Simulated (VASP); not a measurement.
# K3Cl (P6_3/mcm) in VASP: single point with PBE

Aim: the single point of K3Cl with PBE.

Program: VASP 6.6.1. These are calculated values, not measurements. Logs are shortened: lines on timing, memory, paths and dates and some standing lists are left out, and cuts for length are marked.

## 1. The cell of the first run

Symmetry: P6_3/mcm, No. 193, hexagonal system. The conventional cell has a = 8.541 Å, b = 8.541 Å, c = 8.093 Å, α = 90.00°, β = 90.00°, γ = 120.00°. K (site symmetry m2m) has 1 Cl at 2.93 Å within 3.9 Å. Cl (site symmetry -62m) has 3 K at 2.93 Å and 2 Cl at 4.05 Å within 4.1 Å.

The cell was generated, and may not be a known phase.

## 2. Single point, PBE

INCAR reads:

```
SYSTEM = K3Cl
ALGO = Normal
EDIFF = 1E-6
ENCUT = 520
GGA = PE
ISIF = 2
ISMEAR = 0
LASPH = .TRUE.
LCHARG = .FALSE.
LREAL = .FALSE.
LWAVE = .FALSE.
NBANDS = 44
NELM = 100
PREC = Accurate
SIGMA = 0.1
```

KPOINTS reads:

```
k-points
0
G
  6 6 6
  0 0 0
```

POSCAR reads:

```
K3Cl
1.0
    8.5410061122      0.0000000000      0.0000000000
   -4.2705030561      7.3967282671      0.0000000000
    0.0000000000      0.0000000000      8.0931500390
K Cl
6 2
Direct
    0.3427902087      0.0000000000      0.2500000000
    0.0000000000      0.3427902087      0.2500000000
    0.6572097913      0.6572097913      0.2500000000
    0.6572097913      0.0000000000      0.7500000000
    0.3427902087      0.3427902087      0.7500000000
    0.0000000000      0.6572097913      0.7500000000
    0.0000000000      0.0000000000      0.2500000000
    0.0000000000      0.0000000000      0.7500000000
```

Potentials or basis: VASP PAW PBE potentials, release 64 (K_sv, Cl).

Run with:

```sh
$ cat potpaw_PBE.64/K_sv/POTCAR potpaw_PBE.64/Cl/POTCAR > POTCAR
$ mpirun -np 1 vasp_std > vasp.out
```

OUTCAR:

```text
SYSTEM = K3Cl
   EDIFF = 1E-6
   ENCUT = 520
   GGA = PE
   ISIF = 2
   ISMEAR = 0
   LASPH = .TRUE.
   LREAL = .FALSE.
   NELM = 100
   PREC = Accurate

 ion  position               nearest neighbor table
   1  0.343  0.000  0.250-   7 2.93
   2  0.000  0.343  0.250-   7 2.93
   3  0.657  0.657  0.250-   7 2.93
   4  0.657  0.000  0.750-   8 2.93
   5  0.343  0.343  0.750-   8 2.93
   6  0.000  0.657  0.750-   8 2.93
   7  0.000  0.000  0.250-   1 2.93   2 2.93   3 2.93
   8  0.000  0.000  0.750-   4 2.93   5 2.93   6 2.93

  LATTYP: Found a hexagonal cell.
 ALAT       =     8.5410061122
 C/A-ratio  =     0.9475640144

  Lattice vectors:

 A1 = (   8.5410061122,   0.0000000000,   0.0000000000)
 A2 = (  -4.2705030561,   7.3967282671,   0.0000000000)
 A3 = (   0.0000000000,   0.0000000000,   8.0931500390)

Analysis of symmetry for initial positions (statically):
=====================================================================
 Subroutine PRICEL returns:
 Original cell was already a primitive cell.

 Routine SETGRP: Setting up the symmetry group for a
 hexagonal supercell.

 Subroutine GETGRP returns: Found 24 space group operations
 (whereof 12 operations were pure point group operations)
 out of a pool of 24 trial point group operations.

The static configuration has the point symmetry D_3d.
 The point group associated with its full space group is D_6h.

Analysis of symmetry for dynamics (positions and initial velocities):
=====================================================================
 Subroutine PRICEL returns:
 Original cell was already a primitive cell.

 Routine SETGRP: Setting up the symmetry group for a
 hexagonal supercell.

 Subroutine GETGRP returns: Found 24 space group operations
 (whereof 12 operations were pure point group operations)
 out of a pool of 24 trial point group operations.

The dynamic configuration has the point symmetry D_3d.
 The point group associated with its full space group is D_6h.

 Subroutine INISYM returns: Found 24 space group operations
 (whereof 12 operations are pure point group operations),
 and found     1 'primitive' translations

----------------------------------------------------------------------------------------

                                     Primitive cell

  volume of cell :     511.2888

  direct lattice vectors                    reciprocal lattice vectors
     8.541006112  0.000000000  0.000000000     0.117082225  0.067597454  0.000000000
    -4.270503056  7.396728267  0.000000000     0.000000000  0.135194908  0.000000000
     0.000000000  0.000000000  8.093150039     0.000000000  0.000000000  0.123561283

  length of vectors
     8.541006112  8.541006112  8.093150039     0.135194908  0.135194908  0.123561283

  position of ions in fractional coordinates (direct lattice)
     0.342790209  0.000000000  0.250000000
     0.000000000  0.342790209  0.250000000
     0.657209791  0.657209791  0.250000000
     0.657209791  0.000000000  0.750000000
     0.342790209  0.342790209  0.750000000
     0.000000000  0.657209791  0.750000000
     0.000000000  0.000000000  0.250000000
     0.000000000  0.000000000  0.750000000

  ion indices of the primitive-cell ions
   primitive index   ion index
                 1           1
                 2           2
                 3           3
                 4           4
                 5           5
                 6           6
                 7           7
                 8           8

----------------------------------------------------------------------------------------

 KPOINTS: k-points

Automatic generation of k-mesh.
 Grid dimensions read from file:
 generate k-points for:    6    6    6

 Generating k-lattice:

  Cartesian coordinates                     Fractional coordinates (reciprocal lattice)
     0.019513704  0.011266242  0.000000000     0.166666667  0.000000000  0.000000000
     0.000000000  0.022532485  0.000000000     0.000000000  0.166666667  0.000000000
     0.000000000  0.000000000  0.020593547     0.000000000  0.000000000  0.166666667

  Length of vectors
     0.022532485  0.022532485  0.020593547

  Shift w.r.t. Gamma in fractional coordinates (k-lattice)
     0.000000000  0.000000000  0.000000000

 Subroutine IBZKPT returns following result:
 ===========================================

 Found     28 irreducible k-points:

 Following reciprocal coordinates:
            Coordinates               Weight
  0.000000  0.000000  0.000000      1.000000
  0.166667 -0.000000  0.000000      6.000000
  0.333333  0.000000  0.000000      6.000000
  0.500000  0.000000  0.000000      3.000000
  0.166667  0.166667  0.000000      6.000000
  0.333333  0.166667  0.000000     12.000000
[... 16 lines left out ...]
  0.166667 -0.000000  0.500000      6.000000
  0.333333  0.000000  0.500000      6.000000
 [... further k-points ...]
   k-points           NKPTS =     28   k-points in BZ     NKDIM =     28   number of bands    NBANDS=     44
   number of dos      NEDOS =    301   number of ions     NIONS =      8
   total plane-waves  NPLWV = 245760
   dimension x,y,z NGX =    64 NGY =   64 NGZ =   60
   dimension x,y,z NGXF=   128 NGYF=  128 NGZF=  120
   ions per type =               6   2
   NGX,Y,Z   is equivalent  to a cutoff of  12.46, 12.46, 12.32 a.u.
   NGXF,Y,Z  is equivalent  to a cutoff of  24.91, 24.91, 24.65 a.u.
 SYSTEM =  K3Cl
   PREC   = accura    normal or accurate (medium, high low for compatibility)
   ISTART =      0    job   : 0-new  1-cont  2-samecut
   ICHARG =      2    charge: 1-file 2-atom 10-const
   ISPIN  =      1    spin polarized calculation?
   LNONCOLLINEAR =      F non collinear calculations
   LSORBIT =      F    spin-orbit coupling
   LASPH  =      T    aspherical Exc in radial PAW
   ENCUT  =  520.0 eV  38.22 Ry    6.18 a.u.  15.88 15.88 15.05*2*pi/ulx,y,z
   NELM   =    100;   NELMIN=  2; NELMDL= -5     # of ELM steps
   EDIFF  = 0.1E-05   stopping-criterion for ELM
   LREAL  =      F    real-space projection
   EDIFFG = 0.1E-04   stopping-criterion for IOM
   NSW    =      0    number of steps for IOM
   IBRION =     -1    ionic relax: 0-MD 1-quasi-New 2-CG
   NFREE  =      0    steps in history (QN), initial steepest desc. (CG)
   ISIF   =      2    stress and relaxation
   ISYM   =      2    0-nonsym 1-usesym 2-fastsym
   POTIM  = 0.5000    time-step for ionic-motion
   TEBEG  =    0.0;   TEEND  =   0.0 temperature during run
   PSTRESS=    0.0 pullay stress
   NELECT =      68.0000    total number of electrons
   NUPDOWN=      -1.0000    fix difference up-down
   EMIN   =  10.00;   EMAX   =-10.00  energy-range for DOS
   EFERMI =   0.00;   METHOD = LEGACY
   ISMEAR =     0;   SIGMA  =   0.10  broadening in eV -4-tet -1-fermi 0-gaus
   EFERMI_NEDOS =   21; number of points for ismear=-14 and -15
   IALGO  =     38    algorithm
   IMIX   =      4    mixing-type and parameters
     AMIX     =   0.40;   BMIX     =  1.00
     AMIX_MAG =   1.60;   BMIX_MAG =  1.00
  volume/ion in A,a.u.               =      63.91       431.29
  Fermi-wavevector in a.u.,A,eV,Ry     =   0.835646  1.579142  9.501007  0.698304
  Thomas-Fermi vector in A             =   1.949239
   LORBIT       =      0    0 simple, 1 ext, 2 COOP (PROOUT), +10 PAW based schemes
   GGA     = PE    functional components
   LHFCALC =     F    Hartree Fock is set to
   AEXX    =    0.0000 exact exchange contribution
   IVDW    =     0    specifies the selected vdW correction
   LEPSILON=     F    determine dielectric tensor
   LRPA    =     F    only Hartree local field effects (RPA)
 non-spin polarized calculation
 Gauss-broadening in eV      SIGMA  =   0.10
  energy-cutoff  :      520.00
  volume of cell :      511.29
 maximum number of plane-waves:     13806
 NGX is ok and might be reduce to    64

 number of electron      68.0000007 magnetization

 Free energy of the ion-electron system (eV)
  ---------------------------------------------------
  ext. energy  EPLUGINS =         0.00000000
  ---------------------------------------------------
  free energy    TOTEN  =       -16.36130450 eV

  energy without entropy =      -16.34100686  energy(sigma->0) =      -16.35115568

 E-fermi :   0.0502     XC(G=0):  -5.6282

 val. band max:        0.0427563430   @ k =   0.3333   0.0000   0.3333
 cond. band min:       0.0885030072   @ k =   0.3333   0.1667   0.3333
 fundamental gap:      0.0457466642
 Fermi energy:         0.0502326621

 k-point     1 :       0.0000    0.0000    0.0000
  band No.  band energies     occupation
      1     -31.9517      2.00000
      2     -31.9499      2.00000
      3     -31.9491      2.00000
      4     -31.9491      2.00000
      5     -31.9488      2.00000
      6     -31.9488      2.00000
[... 36 lines left out ...]
     43       2.7290      0.00000
     44       2.7684      0.00000

 k-point     2 :       0.1667   -0.0000    0.0000
  band No.  band energies     occupation
      1     -31.9515      2.00000
      2     -31.9498      2.00000
      3     -31.9493      2.00000
      4     -31.9492      2.00000
      5     -31.9488      2.00000
      6     -31.9488      2.00000
[... 36 lines left out ...]
     43       2.6584      0.00000
     44       2.7041      0.00000

 k-point     3 :       0.3333    0.0000    0.0000
  band No.  band energies     occupation
      1     -31.9510      2.00000
      2     -31.9497      2.00000
      3     -31.9496      2.00000
      4     -31.9493      2.00000
      5     -31.9489      2.00000
      6     -31.9488      2.00000
[... 976 lines left out ...]
     43       2.3473      0.00000
     44       2.3473      0.00000

 k-point    24 :       0.3333    0.0000    0.5000
  band No.  band energies     occupation
      1     -31.9503      2.00000
      2     -31.9503      2.00000
      3     -31.9493      2.00000
      4     -31.9493      2.00000
      5     -31.9491      2.00000
      6     -31.9491      2.00000
[... 36 lines left out ...]
     43       2.7830      0.00000
     44       2.7830      0.00000

 [... further k-points ...]

------------------------ aborting loop because EDIFF is reached ----------------------------------------

  FORCE on cell =-STRESS in cart. coord.  units (eV):
  Direction    XX          YY          ZZ          XY          YZ          ZX
  --------------------------------------------------------------------------------------
  -------------------------------------------------------------------------------------
  Total        0.0309676      0.0309676     -0.0329308     -0.0000000      0.0000000     -0.0000000
  in kB        0.0970401      0.0970401     -0.1031922     -0.0000000      0.0000000     -0.0000000
  external PRESSURE =       0.0302960 kB  Pullay stress =       0.0000000 kB

 VOLUME and BASIS-vectors are now :
 -----------------------------------------------------------------------------
  energy-cutoff  :      520.00
  volume of cell :      511.29
      direct lattice vectors                 reciprocal lattice vectors
     8.541006112  0.000000000  0.000000000     0.117082225  0.067597454  0.000000000
    -4.270503056  7.396728267  0.000000000     0.000000000  0.135194908  0.000000000
     0.000000000  0.000000000  8.093150039     0.000000000  0.000000000  0.123561283

 POSITION                                       TOTAL-FORCE (eV/Angst)
 -----------------------------------------------------------------------------------
      2.92777      0.00000      2.02329         0.007741     -0.000000     -0.000000
     -1.46389      2.53553      2.02329        -0.003871      0.006704     -0.000000
      2.80662      4.86120      2.02329        -0.003871     -0.006704      0.000000
      5.61323      0.00000      6.06986        -0.007741     -0.000000      0.000000
      1.46389      2.53553      6.06986         0.003871      0.006704      0.000000
     -2.80662      4.86120      6.06986         0.003871     -0.006704     -0.000000
      0.00000      0.00000      2.02329         0.000000     -0.000000     -0.000000
      0.00000      0.00000      6.06986         0.000000     -0.000000     -0.000000
 -----------------------------------------------------------------------------------
    total drift:                                0.000000      0.000000      0.000000

  FREE ENERGIE OF THE ION-ELECTRON SYSTEM (eV)
  ---------------------------------------------------
  free  energy   TOTEN  =       -16.3613045016 eV

  energy  without entropy=      -16.3410068588  energy(sigma->0) =      -16.35115568
```

Run time: 12 min. Hardware: 1 thread of Intel Xeon 8481C, shared host; peak memory 0.82 GiB.

What came out:

```yaml
Free_energy: -16.3613 eV
Pressure: 0.0 GPa
Largest_force: 0.008 eV/Å
Band_gap_on_the_k_mesh: zero (bands 34 and 35 overlap by 0.86 eV)
```

Forces on the atoms (eV/Å):
```
K    0.008  0.000  0.000
K   -0.004  0.007  0.000
K   -0.004 -0.007  0.000
K   -0.008  0.000  0.000
K    0.004  0.007  0.000
K    0.004 -0.007  0.000
Cl   0.000  0.000  0.000
Cl   0.000  0.000  0.000
```

Levels at points of the mesh, in eV from the Fermi level:
```tsv
k point	band 31	band 32	band 33	band 34	band 35	band 36	band 37	band 38
(0.00, 0.00, 0.00)	-3.94	-3.20	-1.54	0.71	0.76	0.84	0.90	0.90
(0.50, 0.00, 0.00)	-3.94	-3.20	-0.89	-0.62	0.71	0.99	1.11	1.34
(0.00, 0.00, 0.50)	-3.69	-3.69	-0.88	-0.88	1.12	1.12	1.44	1.44
(0.50, 0.00, 0.50)	-3.69	-3.69	-0.34	-0.34	-0.02	-0.02	1.23	1.23
```

The gap in the log of VASP goes by the Fermi energy; the results here count the filled bands.